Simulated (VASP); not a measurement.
# Ag (P6_3/mmc) in VASP: notebook

The runs below take Ag through single point, with PBEsol+D3(BJ).

Program: VASP 6.6.1. These are calculated values, not measurements. Logs are shortened: lines on timing, memory, paths and dates and some standing lists are left out, and cuts for length are marked.

## Step 1: The cell of the first run

Symmetry: P6_3/mmc, No. 194, hexagonal system. Conventional cell: a = 2.892 Å, b = 2.892 Å, c = 4.917 Å, α = 90.00°, β = 90.00°, γ = 120.00°. Within 3.8 Å of Ag (site symmetry -6m2) lie 12 Ag at 2.89 to 2.97 Å.

This isn't the form of Ag at room conditions, which is fcc.

## Step 2: Single point, PBEsol+D3(BJ)

File INCAR:

```
ALGO = Normal
EDIFF = 1E-6
ENCUT = 500
GGA = PS
GGA_COMPAT = F
ISIF = 2
ISMEAR = -1
IVDW = 12
LASPH = T
LCHARG = T
LELF = T
LREAL = F
LVHAR = T
LWAVE = F
NBANDS = 18
NELM = 120
PREC = Accurate
SIGMA = 0.05
```

File KPOINTS:

```
k-points
0
Gamma
  12 12 7
```

File POSCAR:

```
Ag
1.0
    2.8919437444      0.0000000000      0.0000000000
   -1.4459718722      2.5044923735      0.0000000000
    0.0000000000      0.0000000000      4.9168965725
Ag
2
Direct
    0.3333333333      0.6666666667      0.2500000000
    0.6666666667      0.3333333333      0.7500000000
```

Potentials or basis: VASP PAW PBE potentials, release 64 (Ag).

Started as:

```
cat potpaw_PBE.64/Ag/POTCAR > POTCAR
mpirun -np 1 vasp_std > vasp.out
```

OUTCAR:

```text
EDIFF = 1E-6
   ENCUT = 500
   GGA = PS
   ISIF = 2
   ISMEAR = -1
   IVDW = 12
   LASPH = T
   LREAL = F
   NELM = 120
   PREC = Accurate
 IVDW          = 12

 ion  position               nearest neighbor table
   1  0.333  0.667  0.250-   2 2.97   2 2.97   2 2.97   2 2.97   2 2.97   2 2.97
   2  0.667  0.333  0.750-   1 2.97   1 2.97   1 2.97   1 2.97   1 2.97   1 2.97

  LATTYP: Found a hexagonal cell.
 ALAT       =     2.8919437444
 C/A-ratio  =     1.7002047782

  Lattice vectors:

 A1 = (   2.8919437444,   0.0000000000,   0.0000000000)
 A2 = (  -1.4459718722,   2.5044923735,   0.0000000000)
 A3 = (   0.0000000000,   0.0000000000,   4.9168965725)

Analysis of symmetry for initial positions (statically):
=====================================================================
 Subroutine PRICEL returns:
 Original cell was already a primitive cell.

 Routine SETGRP: Setting up the symmetry group for a
 hexagonal supercell.

 Subroutine GETGRP returns: Found 24 space group operations
 (whereof 12 operations were pure point group operations)
 out of a pool of 24 trial point group operations.

The static configuration has the point symmetry D_3d.
 The point group associated with its full space group is D_6h.

Analysis of symmetry for dynamics (positions and initial velocities):
=====================================================================
 Subroutine PRICEL returns:
 Original cell was already a primitive cell.

 Routine SETGRP: Setting up the symmetry group for a
 hexagonal supercell.

 Subroutine GETGRP returns: Found 24 space group operations
 (whereof 12 operations were pure point group operations)
 out of a pool of 24 trial point group operations.

The dynamic configuration has the point symmetry D_3d.
 The point group associated with its full space group is D_6h.

 Subroutine INISYM returns: Found 24 space group operations
 (whereof 12 operations are pure point group operations),
 and found     1 'primitive' translations

----------------------------------------------------------------------------------------

                                     Primitive cell

  volume of cell :      35.6123

  direct lattice vectors                    reciprocal lattice vectors
     2.891943744  0.000000000  0.000000000     0.345788192  0.199641255  0.000000000
    -1.445971872  2.504492374  0.000000000     0.000000000  0.399282510  0.000000000
     0.000000000  0.000000000  4.916896572     0.000000000  0.000000000  0.203380320

  length of vectors
[... 81 lines left out ...]
   NELM   =    120;   NELMIN=  2; NELMDL= -5     # of ELM steps
   EDIFF  = 0.1E-05   stopping-criterion for ELM
   LREAL  =      F    real-space projection
   EDIFFG = 0.1E-04   stopping-criterion for IOM
   NSW    =      0    number of steps for IOM
   IBRION =     -1    ionic relax: 0-MD 1-quasi-New 2-CG
   NFREE  =      0    steps in history (QN), initial steepest desc. (CG)
   ISIF   =      2    stress and relaxation
   ISYM   =      2    0-nonsym 1-usesym 2-fastsym
   POTIM  = 0.5000    time-step for ionic-motion
   TEBEG  =    0.0;   TEEND  =   0.0 temperature during run
   PSTRESS=    0.0 pullay stress
   NELECT =      22.0000    total number of electrons
   NUPDOWN=      -1.0000    fix difference up-down
   EMIN   =  10.00;   EMAX   =-10.00  energy-range for DOS
   EFERMI =   0.00;   METHOD = LEGACY
   ISMEAR =    -1;   SIGMA  =   0.05  broadening in eV -4-tet -1-fermi 0-gaus
   EFERMI_NEDOS =   21; number of points for ismear=-14 and -15
   IALGO  =     38    algorithm
   IMIX   =      4    mixing-type and parameters
     AMIX     =   0.40;   BMIX     =  1.00
     AMIX_MAG =   1.60;   BMIX_MAG =  1.00
  volume/ion in A,a.u.               =      17.81       120.16
  Fermi-wavevector in a.u.,A,eV,Ry     =   1.394276  2.634800 26.449813  1.944006
  Thomas-Fermi vector in A             =   2.517841
   LORBIT       =      0    0 simple, 1 ext, 2 COOP (PROOUT), +10 PAW based schemes
   GGA     = PS    functional components
   LHFCALC =     F    Hartree Fock is set to
   AEXX    =    0.0000 exact exchange contribution
   IVDW    =    12    specifies the selected vdW correction
   LEPSILON=     F    determine dielectric tensor
   LRPA    =     F    only Hartree local field effects (RPA)
 non-spin polarized calculation
  energy-cutoff  :      500.00
  volume of cell :       35.61
 maximum number of plane-waves:       918
 NGX is ok and might be reduce to    24

 number of electron      22.0000004 magnetization

 Free energy of the ion-electron system (eV)
  ---------------------------------------------------
  ext. energy  EPLUGINS =         0.00000000
  ---------------------------------------------------
  free energy    TOTEN  =        -6.53441293 eV

  energy without entropy =       -6.52491574  energy(sigma->0) =       -6.52966434

 E-fermi :   7.6335     XC(G=0): -12.1527

 val. band max:        7.6194853001   @ k =   0.3333   0.1667   0.2857
 cond. band min:       7.6630367931   @ k =   0.1667   0.0000   0.1429
 fundamental gap:      0.0435514930
 Fermi energy:         7.6334852707

 k-point     1 :       0.0000    0.0000    0.0000
  band No.  band energies     occupation
      1       0.1282      2.00000
      2       1.4748      2.00000
      3       2.8657      2.00000
      4       3.1059      2.00000
      5       3.1059      2.00000
      6       3.2959      2.00000
[... 481 lines left out ...]
      5       3.2918      2.00000
      6       3.3485      2.00000
[... 10 lines left out ...]
     17      21.9611      0.00000
     18      24.2738      0.00000

 [... further k-points ...]

------------------------ aborting loop because EDIFF is reached ----------------------------------------

 Edisp (eV)   -1.04307

 E8    (eV) :    -0.6919

  FORCE on cell =-STRESS in cart. coord.  units (eV):
  Direction    XX          YY          ZZ          XY          YZ          ZX
  --------------------------------------------------------------------------------------
  -------------------------------------------------------------------------------------
  Total      -2.13995    -2.13995    -3.01908    -0.00000    -0.00000     0.00000
  in kB     -96.27516   -96.27482  -135.82650    -0.00000    -0.00000     0.00000
  external pressure =     -109.46 kB  Pullay stress =        0.00 kB

 VOLUME and BASIS-vectors are now :
 -----------------------------------------------------------------------------
  energy-cutoff  :      500.00
  volume of cell :       35.61
      direct lattice vectors                 reciprocal lattice vectors
     2.891943744  0.000000000  0.000000000     0.345788192  0.199641255  0.000000000
    -1.445971872  2.504492374  0.000000000     0.000000000  0.399282510  0.000000000
     0.000000000  0.000000000  4.916896572     0.000000000  0.000000000  0.203380320

 POSITION                                       TOTAL-FORCE (eV/Angst)
 -----------------------------------------------------------------------------------
     -0.00000      1.66966      1.22922         0.000000     -0.000000      0.000000
      1.44597      0.83483      3.68767        -0.000000      0.000000     -0.000000
 -----------------------------------------------------------------------------------
    total drift:                               -0.000000      0.000000     -0.000000

  FREE ENERGIE OF THE ION-ELECTRON SYSTEM (eV)
  ---------------------------------------------------
  free  energy   TOTEN  =        -7.5774799025 eV

  energy  without entropy=       -7.5679827165  energy(sigma->0) =       -7.57273131
```

stdout:

```text
POSCAR found type information on POSCAR Ag
 POSCAR found :  1 types and       2 ions
 scaLAPACK will be used
 -----------------------------------------------------------------------------
|                                                                             |
|                                                                             |
|     You enforced a specific xc type in the INCAR file but a different       |
|     I HOPE YOU KNOW WHAT YOU ARE DOING!                                     |
|                                                                             |
 -----------------------------------------------------------------------------

 LDA part: xc-table for (Slater+PW92), standard interpolation
 POSCAR, INCAR and KPOINTS ok, starting setup
 FFT: planning ... GRIDC
 FFT: planning ... GRID_SOFT
 FFT: planning ... GRID
 WAVECAR not read
 entering main loop
```

It took 23 s on 1 thread of Intel Xeon 8481C, shared host; peak memory 0.19 GiB.

Results:

| Quantity | Value |
| --- | --- |
| Free energy | -7.5775 eV |
| Pressure | -10.9 GPa |
| Band gap on the k mesh | zero (bands 11 and 12 overlap by 7.28 eV) |
| Dispersion energy per atom | -0.522 eV |

Caveat: the cell stands under tension; the PAW data sets were made with another functional, which shifts forces and pressure a little.

## Step 3: Single point, PBEsol+D3(BJ)

File INCAR:

```
SYSTEM = Ag
  PREC = Accurate
  ENCUT = 500
  EDIFF = 1E-6
  ISMEAR = -1
  SIGMA = 0.05
  LREAL = .False.
  LASPH = .True.
  NELM = 120
  ALGO = Normal
  ISIF = 2
  LWAVE = .False.
  LCHARG = .False.
  GGA = PS
  IVDW = 12
  NBANDS = 18
  GGA_COMPAT = .False.
```

File KPOINTS:

```
regular mesh
0
Gamma
  12 12 7
  0 0 0
```

File POSCAR:

```
Ag
1.0
    2.9300000000      0.0000000000      0.0000000000
   -1.4650000000      2.5374500000      0.0000000000
    0.0000000000      0.0000000000      4.7900000000
Ag
2
Direct
    0.3333333333      0.6666666667      0.2500000000
    0.6666666667      0.3333333333      0.7500000000
```

Potentials or basis: VASP PAW PBE potentials, release 64 (Ag).

Started as:

```
cat potpaw_PBE.64/Ag/POTCAR > POTCAR
mpirun -np 1 vasp_std > vasp.out
```

OUTCAR:

```text
SYSTEM = Ag
   PREC = Accurate
   ENCUT = 500
   EDIFF = 1E-6
   ISMEAR = -1
   LREAL = .False.
   LASPH = .True.
   NELM = 120
   ISIF = 2
   GGA = PS
   IVDW = 12
 IVDW          = 12

 ion  position               nearest neighbor table
   1  0.333  0.667  0.250-   2 2.93   2 2.93   2 2.93   2 2.93   2 2.93   2 2.93
   2  0.667  0.333  0.750-   1 2.93   1 2.93   1 2.93   1 2.93   1 2.93   1 2.93

  LATTYP: Found a hexagonal cell.
 ALAT       =     2.9300000000
 C/A-ratio  =     1.6348122867

  Lattice vectors:

 A1 = (   2.9300000000,   0.0000000000,   0.0000000000)
 A2 = (  -1.4650000000,   2.5374500000,   0.0000000000)
 A3 = (   0.0000000000,   0.0000000000,   4.7900000000)

Analysis of symmetry for initial positions (statically):
=====================================================================
 Subroutine PRICEL returns:
 Original cell was already a primitive cell.

 Routine SETGRP: Setting up the symmetry group for a
 hexagonal supercell.

 Subroutine GETGRP returns: Found 24 space group operations
 (whereof 12 operations were pure point group operations)
 out of a pool of 24 trial point group operations.

The static configuration has the point symmetry D_3d.
 The point group associated with its full space group is D_6h.

Analysis of symmetry for dynamics (positions and initial velocities):
=====================================================================
 Subroutine PRICEL returns:
 Original cell was already a primitive cell.

 Routine SETGRP: Setting up the symmetry group for a
 hexagonal supercell.

 Subroutine GETGRP returns: Found 24 space group operations
 (whereof 12 operations were pure point group operations)
 out of a pool of 24 trial point group operations.

The dynamic configuration has the point symmetry D_3d.
 The point group associated with its full space group is D_6h.

 Subroutine INISYM returns: Found 24 space group operations
 (whereof 12 operations are pure point group operations),
 and found     1 'primitive' translations

[... 111 lines left out ...]
   IALGO  =     38    algorithm
   IMIX   =      4    mixing-type and parameters
     AMIX     =   0.40;   BMIX     =  1.00
     AMIX_MAG =   1.60;   BMIX_MAG =  1.00
  volume/ion in A,a.u.               =      17.81       120.16
  Fermi-wavevector in a.u.,A,eV,Ry     =   1.394276  2.634800 26.449813  1.944006
  Thomas-Fermi vector in A             =   2.517841
   LORBIT       =      0    0 simple, 1 ext, 2 COOP (PROOUT), +10 PAW based schemes
   GGA     = PS    functional components
   LHFCALC =     F    Hartree Fock is set to
   AEXX    =    0.0000 exact exchange contribution
   IVDW    =    12    specifies the selected vdW correction
   LEPSILON=     F    determine dielectric tensor
   LRPA    =     F    only Hartree local field effects (RPA)
 non-spin polarized calculation
  energy-cutoff  :      500.00
  volume of cell :       35.61
 maximum number of plane-waves:       929
 NGX is ok and might be reduce to    24

 number of electron      22.0000006 magnetization

 Free energy of the ion-electron system (eV)
  ---------------------------------------------------
  ext. energy  EPLUGINS =         0.00000000
  ---------------------------------------------------
  free energy    TOTEN  =        -6.54991693 eV

  energy without entropy =       -6.54311103  energy(sigma->0) =       -6.54651398

 E-fermi :   7.6206     XC(G=0): -12.1533

 val. band max:        7.6055241242   @ k =   0.2500   0.1667   0.4286
 cond. band min:       7.6328520702   @ k =   0.4167   0.0833   0.2857
 fundamental gap:      0.0273279460
 Fermi energy:         7.6206026953

 k-point     1 :       0.0000    0.0000    0.0000
  band No.  band energies     occupation
      1       0.1290      2.00000
      2       1.5204      2.00000
      3       3.0209      2.00000
      4       3.1213      2.00000
      5       3.1214      2.00000
      6       3.3429      2.00000
[... 481 lines left out ...]
      5       3.2230      2.00000
      6       3.3129      2.00000
[... 10 lines left out ...]
     17      22.1651      0.00000
     18      24.1424      0.00000

 [... further k-points ...]

------------------------ aborting loop because EDIFF is reached ----------------------------------------

 Edisp (eV)   -1.04321

 E8    (eV) :    -0.6920

  FORCE on cell =-STRESS in cart. coord.  units (eV):
  Direction    XX          YY          ZZ          XY          YZ          ZX
  --------------------------------------------------------------------------------------
  -------------------------------------------------------------------------------------
  Total      -2.37256    -2.37255    -2.64639     0.00000    -0.00000     0.00000
  in kB    -106.74012  -106.73975  -119.05933     0.00000    -0.00000     0.00000
  external pressure =     -110.85 kB  Pullay stress =        0.00 kB

 VOLUME and BASIS-vectors are now :
 -----------------------------------------------------------------------------
  energy-cutoff  :      500.00
  volume of cell :       35.61
      direct lattice vectors                 reciprocal lattice vectors
     2.930000000  0.000000000  0.000000000     0.341296928  0.197048218  0.000000000
    -1.465000000  2.537450000  0.000000000     0.000000000  0.394096435  0.000000000
     0.000000000  0.000000000  4.790000000     0.000000000  0.000000000  0.208768267

 POSITION                                       TOTAL-FORCE (eV/Angst)
 -----------------------------------------------------------------------------------
     -0.00000      1.69163      1.19750        -0.000000      0.000000      0.000000
      1.46500      0.84582      3.59250         0.000000     -0.000000      0.000000
 -----------------------------------------------------------------------------------
    total drift:                                0.000000     -0.000000      0.000000

  FREE ENERGIE OF THE ION-ELECTRON SYSTEM (eV)
  ---------------------------------------------------
  free  energy   TOTEN  =        -7.5931272904 eV

  energy  without entropy=       -7.5863213969  energy(sigma->0) =       -7.58972434
```

Wall time 24 s (1 thread of Intel Xeon 8481C, shared host); peak memory 0.19 GiB.

What came out:

| Property | Result |
| --- | --- |
| Free energy | -7.5931 eV |
| Pressure | -11.1 GPa |
| Band gap on the k mesh | zero (bands 11 and 12 overlap by 7.08 eV) |
| Dispersion energy per atom | -0.522 eV |

Caveat: the cell stands under tension; the PAW data sets were made with another functional, which shifts forces and pressure a little.

The gap in the log of VASP goes by the Fermi energy; the results here count the filled bands.